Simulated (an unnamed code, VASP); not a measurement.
## One calculation of LiCl, two programs

INCAR

```
PREC = Accurate ; ENCUT = 750
EDIFF = 1E-6 ; ISMEAR = 0
SIGMA = 0.01 ; LREAL = False
LASPH = True ; NELM = 120
ALGO = Normal ; ISIF = 2
LWAVE = False ; LCHARG = True
GGA = PE ; LELF = True
LVHAR = True ; NBANDS = 12
GGA_COMPAT = False
```

KPOINTS

```
Automatic mesh
0
Gamma
  6 6 6
```

Contents of POSCAR:

```
LiCl
1.0
    0.0000000000      2.5647700000      2.5647700000
    2.5647700000      0.0000000000      2.5647700000
    2.5647700000      2.5647700000      0.0000000000
Li Cl
1 1
Direct
    0.0019494925     -0.0019494925      0.0019494925
    0.5000000000      0.5000000000      0.5000000000
```

Input for the unnamed code:

```yaml
crystal:
  lattice:
    - [0.0, 2.56477, 2.56477]
    - [2.56477, 0.0, 2.56477]
    - [2.56477, 2.56477, 0.0]
  atoms:
    - { symbol: Li, position: [0.0019494925470899924, -0.0019494925470899924, 0.0019494925470899924] }
    - { symbol: Cl, position: [0.5, 0.5, 0.5] }
basis:
  ecutwfc: 510.0
kpoints:
  mp_grid:
    grid: [6, 6, 6]
    shift: [0.0, 0.0, 0.0]
hamiltonian:
  xc: pbe
scf:
  occupations:
    method: fixed
output:
  polarization: {}
```

Alike in both runs: task single point; functional PBE; k mesh 6 × 6 × 6; no spin polarisation.

```csv
,VASP,unnamed code
version,VASP 6.6.1,unnamed code
potentials or method,"VASP PAW PBE potentials, release 64 (Li_sv, Cl), cutoff 750 eV","plane waves, PAW"
occupations,"gaussian, width 0.01 eV",fixed
valence electrons in the cell,10,10
```

```csv
,VASP,unnamed code,unnamed code less VASP
gap on the k mesh at the Fermi level (eV),6.33,6.33,-0.006
```
